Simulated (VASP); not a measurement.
# CoO (I4/mmm) in VASP: further runs

Runs on CoO. Level: PBE+U. Tasks: single point.

Program: VASP 6.6.1. These are calculated values, not measurements. Logs are shortened: lines on timing, memory, paths and dates and some standing lists are left out, and cuts for length are marked.

## Step 1: The cell of the first run

The structure is tetragonal, space group I4/mmm (No. 139). The conventional cell has a = 3.016 Å, b = 3.016 Å, c = 4.214 Å, α = 90.00°, β = 90.00°, γ = 90.00°. Within 2.8 Å of Co (site symmetry 4/mmm) lie 6 O at 2.11 to 2.13 Å. Within 2.8 Å of O (site symmetry 4/mmm) lie 6 Co at 2.11 to 2.13 Å.

## Step 2: Single point, PBE+U

INCAR

```
SYSTEM = CoO
ALGO = Normal
EDIFF = 1E-6
ENCUT = 520
GGA = PE
ISIF = 2
ISMEAR = 0
LASPH = .True.
LCHARG = .False.
LDAU = .True.
LDAUJ = 0 0
LDAUL = 2 -1
LDAUPRINT = 1
LDAUTYPE = 2
LDAUU = 3.32 0
LMAXMIX = 4
LREAL = .False.
LWAVE = .False.
NBANDS = 14
NELM = 150
PREC = Accurate
SIGMA = 0.02
```

KPOINTS

```
k-points
0
Gamma
  12 12 12
  0 0 0
```

POSCAR

```
CoO
1.0
   -1.5080001529      1.5080001529      2.1072499549
    1.5080001529     -1.5080001529      2.1072499549
    1.5080001529      1.5080001529     -2.1072499549
Co O
1 1
Direct
    0.0000000000      0.0000000000      0.0000000000
    0.5000000000      0.5000000000      0.0000000000
```

Potentials or basis: VASP PAW PBE potentials, release 64 (Co, O).

Launch:

```bash
$ cat potpaw_PBE.64/Co/POTCAR potpaw_PBE.64/O/POTCAR > POTCAR
$ mpirun -np 1 vasp_std > vasp.out
```

OUTCAR:

```text
SYSTEM = CoO
   EDIFF = 1E-6
   ENCUT = 520
   GGA = PE
   ISIF = 2
   ISMEAR = 0
   LASPH = .True.
   LREAL = .False.
   NELM = 150
   PREC = Accurate

 ion  position               nearest neighbor table
   1  0.000  0.000  0.000-   2 2.11   2 2.11   2 2.13   2 2.13   2 2.13   2 2.13
   2  0.500  0.500  0.000-   1 2.11   1 2.11   1 2.13   1 2.13   1 2.13   1 2.13

  LATTYP: Found a body centered tetragonal cell.
 ALAT       =     3.0160003058
 C/A-ratio  =     1.3973804650

  Lattice vectors:

 A1 = (  -1.5080001529,   1.5080001529,   2.1072499549)
 A2 = (   1.5080001529,  -1.5080001529,   2.1072499549)
 A3 = (   1.5080001529,   1.5080001529,  -2.1072499549)

Analysis of symmetry for initial positions (statically):
=====================================================================
 Subroutine PRICEL returns:
 Original cell was already a primitive cell.

 Routine SETGRP: Setting up the symmetry group for a
 body centered tetragonal supercell.

 Subroutine GETGRP returns: Found 16 space group operations
 (whereof 16 operations were pure point group operations)
 out of a pool of 16 trial point group operations.

The static configuration has the point symmetry D_4h.

Analysis of symmetry for dynamics (positions and initial velocities):
=====================================================================
 Subroutine PRICEL returns:
 Original cell was already a primitive cell.

 Routine SETGRP: Setting up the symmetry group for a
 body centered tetragonal supercell.

 Subroutine GETGRP returns: Found 16 space group operations
 (whereof 16 operations were pure point group operations)
 out of a pool of 16 trial point group operations.

The dynamic configuration has the point symmetry D_4h.

 Subroutine INISYM returns: Found 16 space group operations
 (whereof 16 operations are pure point group operations),
 and found     1 'primitive' translations

----------------------------------------------------------------------------------------

                                     Primitive cell

  volume of cell :      19.1681

  direct lattice vectors                    reciprocal lattice vectors
    -1.508000153  1.508000153  2.107249955     0.000000000  0.331564953  0.237276076
     1.508000153 -1.508000153  2.107249955     0.331564953  0.000000000  0.237276076
     1.508000153  1.508000153 -2.107249955     0.331564953  0.331564953  0.000000000

  length of vectors
     2.998104617  2.998104617  2.998104617     0.407719578  0.407719578  0.468903654

  position of ions in fractional coordinates (direct lattice)
     0.000000000  0.000000000  0.000000000
     0.500000000  0.500000000  0.000000000

  ion indices of the primitive-cell ions
   primitive index   ion index
                 1           1
                 2           2

----------------------------------------------------------------------------------------

 KPOINTS: k-points

Automatic generation of k-mesh.
 Grid dimensions read from file:
 generate k-points for:   12   12   12

 Generating k-lattice:

  Cartesian coordinates                     Fractional coordinates (reciprocal lattice)
     0.000000000  0.027630413  0.019773006     0.083333333 -0.000000000  0.000000000
     0.027630413  0.000000000  0.019773006    -0.000000000  0.083333333  0.000000000
     0.027630413  0.027630413  0.000000000     0.000000000  0.000000000  0.083333333

  Length of vectors
     0.033976631  0.033976631  0.039075304

  Shift w.r.t. Gamma in fractional coordinates (k-lattice)
     0.000000000  0.000000000  0.000000000

 Subroutine IBZKPT returns following result:
 ===========================================

 Found    163 irreducible k-points:

 Following reciprocal coordinates:
            Coordinates               Weight
  0.000000  0.000000  0.000000      1.000000
  0.083333  0.000000 -0.000000      8.000000
  0.166667  0.000000  0.000000      8.000000
  0.250000 -0.000000  0.000000      8.000000
  0.333333 -0.000000  0.000000      8.000000
  0.416667 -0.000000  0.000000      8.000000
[... 16 lines left out ...]
  0.500000  0.166667  0.000000     16.000000
 -0.416667  0.166667 -0.000000     16.000000
 [... further k-points ...]
   k-points           NKPTS =    163   k-points in BZ     NKDIM =    163   number of bands    NBANDS=     14
   number of dos      NEDOS =    301   number of ions     NIONS =      2
   total plane-waves  NPLWV =  13824
   dimension x,y,z NGX =    24 NGY =   24 NGZ =   24
   dimension x,y,z NGXF=    48 NGYF=   48 NGZF=   48
   ions per type =               1   1
   NGX,Y,Z   is equivalent  to a cutoff of  13.31, 13.31, 13.31 a.u.
   NGXF,Y,Z  is equivalent  to a cutoff of  26.62, 26.62, 26.62 a.u.
 SYSTEM =  CoO
   PREC   = accura    normal or accurate (medium, high low for compatibility)
   ISTART =      0    job   : 0-new  1-cont  2-samecut
   ICHARG =      2    charge: 1-file 2-atom 10-const
   ISPIN  =      1    spin polarized calculation?
[... 76 lines left out ...]
  o =  0.9592  v =  0.0000 -0.9953  0.0000  0.0970  0.0000  0.0000  0.0000  0.0000  0.0000  0.0000      0.0000  0.0000  0.0000  0.0000  0.0000  0.0000  0.0000  0.0000  0.0000  0.0000
  o =  0.9592  v =  0.0000  0.0000  0.0000  0.0000  0.0000  0.0000 -0.9953  0.0000  0.0970  0.0000      0.0000  0.0000  0.0000  0.0000  0.0000  0.0000  0.0000  0.0000  0.0000  0.0000
  o =  0.9592  v =  0.0000  0.0000  0.0000  0.0000  0.0000  0.0000  0.0970 -0.0000  0.9953 -0.0000      0.0000  0.0000  0.0000  0.0000  0.0000  0.0000  0.0000  0.0000  0.0000  0.0000
  o =  0.9592  v =  0.0000  0.0970 -0.0000  0.9953 -0.0000  0.0000  0.0000  0.0000  0.0000  0.0000      0.0000  0.0000  0.0000  0.0000  0.0000  0.0000  0.0000  0.0000  0.0000  0.0000

 number of electron      15.0000006 magnetization

 Free energy of the ion-electron system (eV)
  ---------------------------------------------------
  ext. energy  EPLUGINS =         0.00000000
  ---------------------------------------------------
  free energy    TOTEN  =       -10.47816320 eV

  energy without entropy =      -10.47755332  energy(sigma->0) =      -10.47785826

 E-fermi :   8.0102     XC(G=0): -12.4306

 val. band max:        8.0060766003   @ k =   0.3333   0.3333   0.0833
 cond. band min:       8.0102842556   @ k =  -0.3333   0.1667  -0.0000
 fundamental gap:      0.0042076553
 Fermi energy:         8.0101547629

 k-point     1 :       0.0000    0.0000    0.0000
  band No.  band energies     occupation
      1     -12.4616      2.00000
      2       4.5627      2.00000
      3       4.6102      2.00000
      4       4.6102      2.00000
      5       4.9650      2.00000
      6       4.9651      2.00000
      7       5.0655      2.00000
      8       7.0768      2.00000
      9       7.1246      2.00000
     10       9.2665      0.00000
     11      24.9899      0.00000
     12      25.6741      0.00000
     13      25.6741      0.00000
     14      25.7285      0.00000

 k-point     2 :       0.0833    0.0000   -0.0000
  band No.  band energies     occupation
      1     -12.3915      2.00000
      2       3.9086      2.00000
      3       4.2903      2.00000
      4       4.2964      2.00000
      5       5.1162      2.00000
      6       5.1446      2.00000
      7       5.2819      2.00000
      8       7.3238      2.00000
      9       7.3760      2.00000
     10       9.7246      0.00000
     11      23.3204      0.00000
     12      25.5458      0.00000
     13      25.6125      0.00000
     14      26.9469      0.00000

 k-point     3 :       0.1667    0.0000    0.0000
  band No.  band energies     occupation
      1     -12.1934      2.00000
      2       2.7795      2.00000
      3       3.7709      2.00000
      4       3.7723      2.00000
      5       5.3177      2.00000
      6       5.3367      2.00000
      7       5.5150      2.00000
      8       7.8836      2.00000
      9       7.9469      1.99999
     10      10.7492      0.00000
     11      21.3762      0.00000
     12      24.9346      0.00000
     13      25.0975      0.00000
     14      27.6270      0.00000
[... 324 lines left out ...]
 k-point    23 :       0.5000    0.1667    0.0000
  band No.  band energies     occupation
      1     -11.2540      2.00000
      2       0.2455      2.00000
      3       2.2788      2.00000
      4       2.7072      2.00000
      5       5.6532      2.00000
      6       5.9926      2.00000
      7       6.2664      2.00000
      8       8.9707      0.00000
      9       9.1359      0.00000
     10      14.5786      0.00000
     11      17.3965      0.00000
     12      20.0378      0.00000
     13      22.5911      0.00000
     14      28.1396      0.00000

 k-point    24 :      -0.4167    0.1667   -0.0000
  band No.  band energies     occupation
      1     -11.4239      2.00000
      2       0.6363      2.00000
      3       2.5075      2.00000
      4       2.9254      2.00000
      5       5.3554      2.00000
      6       6.0297      2.00000
      7       6.2001      2.00000
      8       8.5898      0.00000
      9       8.9656      0.00000
     10      14.0775      0.00000
     11      18.0848      0.00000
     12      20.4532      0.00000
     13      22.9899      0.00000
     14      27.0343      0.00000

 [... further k-points ...]
[... 5 lines left out ...]
  --------------------------------------------------------------------------------------
  -------------------------------------------------------------------------------------
  Total       -2.2252679     -2.2252679     -2.2161870      0.0000000      0.0000000      0.0000000
  in kB     -186.0004808   -186.0004808   -185.2414476      0.0000000      0.0000000      0.0000000
  external PRESSURE =    -185.7474698 kB  Pullay stress =       0.0000000 kB

 VOLUME and BASIS-vectors are now :
 -----------------------------------------------------------------------------
  energy-cutoff  :      520.00
  volume of cell :       19.17
      direct lattice vectors                 reciprocal lattice vectors
    -1.508000153  1.508000153  2.107249955     0.000000000  0.331564953  0.237276076
     1.508000153 -1.508000153  2.107249955     0.331564953  0.000000000  0.237276076
     1.508000153  1.508000153 -2.107249955     0.331564953  0.331564953  0.000000000

 POSITION                                       TOTAL-FORCE (eV/Angst)
 -----------------------------------------------------------------------------------
      0.00000      0.00000      0.00000        -0.000000      0.000000      0.000000
      0.00000      0.00000      2.10725         0.000000     -0.000000     -0.000000
 -----------------------------------------------------------------------------------
    total drift:                               -0.000000      0.000000     -0.000000

  FREE ENERGIE OF THE ION-ELECTRON SYSTEM (eV)
  ---------------------------------------------------
  free  energy   TOTEN  =       -10.4781632046 eV

  energy  without entropy=      -10.4775533228  energy(sigma->0) =      -10.47785826
```

Wall time 19 s (1 thread of Intel Xeon 6975P-C (Granite Rapids), shared host); peak memory 0.17 GiB.

What came out:

```
Free energy            : -10.4782 eV
Pressure               : -18.6 GPa
Band gap on the k mesh : zero (an odd number of electrons rules out a gap without spin polarisation)
```

Stress tensor (GPa, compression positive):
```
-18.60   0.00   0.00
  0.00 -18.60   0.00
  0.00   0.00 -18.52
```

Levels at points of the mesh, in eV from the Fermi level:
```
           k point  band 6  band 7  band 8  band 9  band 10  band 11
(0.00, 0.00, 0.00)   -3.05   -2.94   -0.93   -0.89     1.26    16.98
(0.50, 0.00, 0.00)   -2.06   -1.67    1.57    1.68     5.26     9.53
(0.50, 0.50, 0.00)   -1.92   -1.89   -0.48   -0.05     6.44     9.83
(0.50, 0.50, 0.50)   -1.93   -1.93   -0.48   -0.01     6.45     9.98
```

Eigenvalues of the final occupation matrices:
```csv
site,spin,trace,eigenvalues
site 1 d,1,3.69,0.39 0.42 0.96 0.96 0.96
site 1 d,2,3.69,0.39 0.42 0.96 0.96 0.96
```

Caveat: the cell stands under tension; an odd number of electrons without spin polarisation forces a metal; a magnetic or distorted state may lie lower; the run has no spin polarisation; U without spin polarisation on a metal has little footing.

## Step 3: Single point, PBE+U

This run uses another cell than the first one, of 9.97 Å³/atom.

INCAR

```
SYSTEM = CoO
PREC     = Accurate       ! precision mode
ENCUT    = 520            ! plane-wave cutoff, eV
EDIFF    = 1E-7           ! SCF threshold, eV
ISMEAR   = 0              ! smearing method
SIGMA    = 0.02           ! smearing width, eV
LREAL    = .False.        ! projectors in reciprocal space
LASPH    = .True.         ! aspherical terms in the spheres
NELM     = 150            ! most SCF steps
ALGO     = Normal         ! electronic algorithm
ISIF     = 2              ! what is computed and relaxed
LWAVE    = .False.        ! write WAVECAR
LCHARG   = .False.        ! write CHGCAR
LMAXMIX  = 4              ! l up to which the mixer works
LDAU     = .True.         ! DFT+U
LDAUTYPE = 2            
LDAUL    = 2 -1           ! shell
LDAUU    = 3.32 0         ! U, eV
LDAUJ    = 0 0          
LDAUPRINT= 1            
GGA      = PE             ! functional
NBANDS   = 14             ! bands
```

KPOINTS

```
Automatic mesh
0
Gamma
  12 12 12
  0 0 0
```

POSCAR

```
CoO
1.0
   -1.5278445359      1.5278445359      2.1349801080
    1.5278445359     -1.5278445359      2.1349801080
    1.5278445359      1.5278445359     -2.1349801080
Co O
1 1
Direct
    0.0000000000      0.0000000000      0.0000000000
    0.5000000000      0.5000000000      0.0000000000
```

Potentials or basis: VASP PAW PBE potentials, release 64 (Co, O).

Launch:

```bash
$ cat potpaw_PBE.64/Co/POTCAR potpaw_PBE.64/O/POTCAR > POTCAR
$ mpirun -np 1 vasp_std > vasp.out
```

It took 19 s on 1 thread of Intel Xeon 6975P-C (Granite Rapids), shared host; peak memory 0.17 GiB.

The run converged. Its results:

```
Free energy            : -10.3776 eV
Pressure               : -23.4 GPa
Band gap on the k mesh : zero (an odd number of electrons rules out a gap without spin polarisation)
```

Stress tensor (GPa, compression positive):
```
-23.22   0.00   0.00
  0.00 -23.22   0.00
  0.00   0.00 -23.61
```

Levels at points of the mesh, in eV from the Fermi level:
| k point | band 4 | band 5 | band 6 | band 7 | band 8 | band 9 | band 10 | band 11 | band 12 | band 13 |
| --- | --- | --- | --- | --- | --- | --- | --- | --- | --- | --- |
| (0.00, 0.00, 0.00) | -3.24 | -2.95 | -2.95 | -2.85 | -0.86 | -0.81 | 1.07 | 16.85 | 17.41 | 17.41 |
| (0.50, 0.00, 0.00) | -5.22 | -2.04 | -2.03 | -1.67 | 1.49 | 1.60 | 5.19 | 9.18 | 13.46 | 13.72 |
| (0.50, 0.50, 0.00) | -4.31 | -3.80 | -1.91 | -1.87 | -0.43 | -0.06 | 6.19 | 9.60 | 11.38 | 15.62 |
| (0.50, 0.50, 0.50) | -4.39 | -3.74 | -1.92 | -1.92 | -0.44 | -0.03 | 6.20 | 9.74 | 11.26 | 15.57 |

Eigenvalues of the final occupation matrices:
```csv
site,spin,trace,eigenvalues
site 1 d,1,3.67,0.38 0.42 0.96 0.96 0.96
site 1 d,2,3.67,0.38 0.42 0.96 0.96 0.96
```

Caveat: the cell stands under tension; an odd number of electrons without spin polarisation forces a metal; a magnetic or distorted state may lie lower; the run has no spin polarisation; U without spin polarisation on a metal has little footing. Spin polarisation is off, so any magnetic state and its effect on volume and gap are missing.

## Step 4: Single point, PBE+U

This run uses another cell than the first one, of 10.54 Å³/atom.

INCAR

```
SYSTEM = CoO
  PREC = Accurate
  ENCUT = 520
  EDIFF = 1E-7
  ISMEAR = 0
  SIGMA = 0.02
  LREAL = .FALSE.
  LASPH = .TRUE.
  NELM = 150
  ALGO = Normal
  ISIF = 2
  LWAVE = .FALSE.
  LCHARG = .FALSE.
  LMAXMIX = 4
  LDAU = .TRUE.
  LDAUTYPE = 2
  LDAUL = 2 -1
  LDAUU = 3.32 0
  LDAUJ = 0 0
  LDAUPRINT = 1
  GGA = PE
  NBANDS = 14
```

KPOINTS

```
Automatic mesh
0
G
  12 12 12
  0 0 0
```

POSCAR

```
CoO
1.0
   -1.5566785719      1.5566785719      2.1752722267
    1.5566785719     -1.5566785719      2.1752722267
    1.5566785719      1.5566785719     -2.1752722267
Co O
1 1
Direct
    0.0000000000      0.0000000000      0.0000000000
    0.5000000000      0.5000000000      0.0000000000
```

Launch:

```bash
$ cat potpaw_PBE.64/Co/POTCAR potpaw_PBE.64/O/POTCAR > POTCAR
$ mpirun -np 1 vasp_std > vasp.out
```

Wall time 22 s (1 thread of Intel Xeon 6975P-C (Granite Rapids), shared host); peak memory 0.18 GiB.

It converged, with:

```yaml
Free_energy: -10.1929 eV
Pressure: -28.2 GPa
Band_gap_on_the_k_mesh: zero (an odd number of electrons rules out a gap without spin polarisation)
```

Stress tensor (GPa, compression positive):
```
-27.81   0.00   0.00
  0.00 -27.81   0.00
  0.00   0.00 -28.87
```

Levels at points of the mesh, in eV from the Fermi level:
```
           k point  band 6  band 7  band 8  band 9  band 10  band 11
(0.00, 0.00, 0.00)   -2.84   -2.72   -0.76   -0.70     0.83    16.67
(0.50, 0.00, 0.00)   -2.00   -1.66    1.39    1.50     5.08     8.70
(0.50, 0.50, 0.00)   -1.91   -1.85   -0.37   -0.09     5.85     9.27
(0.50, 0.50, 0.50)   -1.92   -1.92   -0.38   -0.05     5.87     9.42
```

Eigenvalues of the final occupation matrices:
| site | spin | trace | eigenvalues |
| --- | --- | --- | --- |
| site 1 d | 1 | 3.65 | 0.37 0.41 0.96 0.96 0.96 |
| site 1 d | 2 | 3.65 | 0.37 0.41 0.96 0.96 0.96 |

Caveat: the cell stands under tension; an odd number of electrons without spin polarisation forces a metal; a magnetic or distorted state may lie lower; the run has no spin polarisation; U without spin polarisation on a metal has little footing.

## Step 5: Summary

```tsv
cell	gap on the mesh (eV)	pressure (GPa)
a = 2.998 Å, angles 119.6, 119.6, 90.7°, 2 atoms	none	-18.6
a = 3.038 Å, angles 119.6, 119.6, 90.7°, 2 atoms	none	-23.4
a = 3.095 Å, angles 119.6, 119.6, 90.7°, 2 atoms	none	-28.2
```

Alike in all rows: task single point; level PBE+U; potentials or basis VASP PAW PBE potentials, release 64 (Co, O); no spin polarisation; Co d U = 3.32 eV; k mesh 12 × 12 × 12; cutoff (eV) 520; smearing gaussian 0.02 eV.

Caveats: the cell stands under tension; an odd number of electrons without spin polarisation forces a metal; a magnetic or distorted state may lie lower; the run has no spin polarisation; U without spin polarisation on a metal has little footing.

Absolute energies hang on the potentials; compare differences alone.
